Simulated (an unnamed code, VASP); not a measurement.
Ti2TeS in VASP and in the unnamed code

```
Ti Te S
1.0
     3.71903    0.00000    0.00000
    -1.85952    3.22078    0.00000
     0.00000    0.00000   12.26036
Ti Te S
4 2 2
Direct
  0.66667 0.33333 0.90927
  0.33333 0.66667 0.09073
  0.66667 0.33333 0.59073
  0.33333 0.66667 0.40927
  0.66667 0.33333 0.25000
  0.33333 0.66667 0.75000
  0.00000 0.00000 0.00000
  0.00000 0.00000 0.50000
```

Alike in both runs: functional PBE; k mesh 12 × 12 × 4; occupations gaussian, width 0.1 eV; no spin polarisation.

The unnamed code relaxed the structure, and its values are those at the end. VASP's run is a single point on that final structure, the one shown.

|  | VASP | unnamed code |
| --- | --- | --- |
| version | VASP 6.6.1 | unnamed code |
| potentials or method | VASP PAW PBE potentials, release 64 (Ti_sv, Te, S) | scalar-relativistic, plane waves, PAW |
| plane-wave cutoff (eV) | 500 | 420 |
| valence electrons in the cell | 72 | 92 |

```tsv
	VASP	unnamed code	unnamed code less VASP
gap on the k mesh at the Fermi level (eV)	none	none	-
pressure (GPa)	0.1	0.0	-0.06
rms of the force components (eV/Å)	0.005	0.000	-0.0052
```

A gap of «none» marks a metal or a gap that the smearing closes. With one functional, cell and mesh, what is left measures potentials, basis and numerics. VASP's potentials hold 72 valence electrons a cell and the unnamed code's 92, so a difference there can come from the potentials and not from the codes.

Spin-orbit coupling is off throughout.

Time and hardware:

|  | VASP | unnamed code |
| --- | --- | --- |
| wall time | not given | 21 s |
| run on | 1 core | 3 threads |
| processor | virtual AMD Turin | Intel Xeon 6975P-C (Granite Rapids) |
| launch command | `mpirun -np 1 vasp_std > vasp.out` | `dft run input.yaml --threads 3 --pin off --max-ram 7680MiB --backend cpu --events-out ev --progress --plain --runs-dir out` |

Each time is that of a single run on a host shared with other jobs, which can slow it. The unnamed code's time covers its whole relaxation, of 3 steps. The unnamed code was a development build. These times show the scale of the cost.
